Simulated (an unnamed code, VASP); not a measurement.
**In2Sb in VASP and in the unnamed code**

```
In Sb
1.0
     5.37922    0.06659   -0.08910
    -2.63195    4.52466    0.03323
    -0.11133   -0.01633    6.76761
In Sb
4 2
Direct
  0.64815 0.32173 0.25926
  0.34089 0.68898 0.74894
  0.00396 0.98279 0.50438
  0.99984 0.01260 0.98713
  0.67098 0.35240 0.74902
  0.33594 0.65778 0.26271
```

Change from the starting cell: kmesh displaced: [2, 2, 1] Gamma-centred.

Alike in both runs: task single point; functional PBEsol; k mesh 2 × 2 × 1; occupations gaussian, width 0.1 eV; no spin polarisation.

```csv
,VASP,unnamed code
version,VASP 6.6.1,unnamed code
potentials or method,"VASP PAW PBE potentials, release 64 (In_d, Sb), cutoff 520 eV","scalar-relativistic, plane waves, PAW"
valence electrons in the cell,62,82
```

The unnamed code gave:

| Property | Result |
| --- | --- |
| gap on the k mesh at the Fermi level (eV) | 0.28 |
| least direct gap on the mesh (eV) | 0.28 |
| pressure (GPa) | -3.1 |
| traceless stress, the component that is largest in VASP (GPa) | -3.00 |
| rms of the force components (eV/Å) | 0.199 |

Q: Estimate VASP's values.

A: gap on the k mesh at the Fermi level (eV): 0.28; least direct gap on the mesh (eV): 0.28; pressure (GPa): -3.1; traceless stress, the component that is largest in VASP (GPa): -3.02; rms of the force components (eV/Å): 0.201.

VASP's potentials were made for PBE, not for PBEsol. Atom by atom the forces differ by 0.002 eV/Å (rms over components). VASP's potentials hold 62 valence electrons a cell and the unnamed code's 82, so a difference there can come from the potentials and not from the codes.

The k mesh is coarse, so the values compare programs but aren't converged. Neither program's run includes spin-orbit coupling.

Time and hardware:

- unnamed code: 1.4 s of wall time on 1 thread of a virtual AMD Turin (Zen 5), started by `dft run input.yaml --threads 1 --pin off --max-ram 2560MiB --backend cpu --events-out ev --progress --plain --runs-dir out`.

Each time is that of a single run on a shared host, so it is rough. A time includes anything else that the run computed. The unnamed code was a development build.
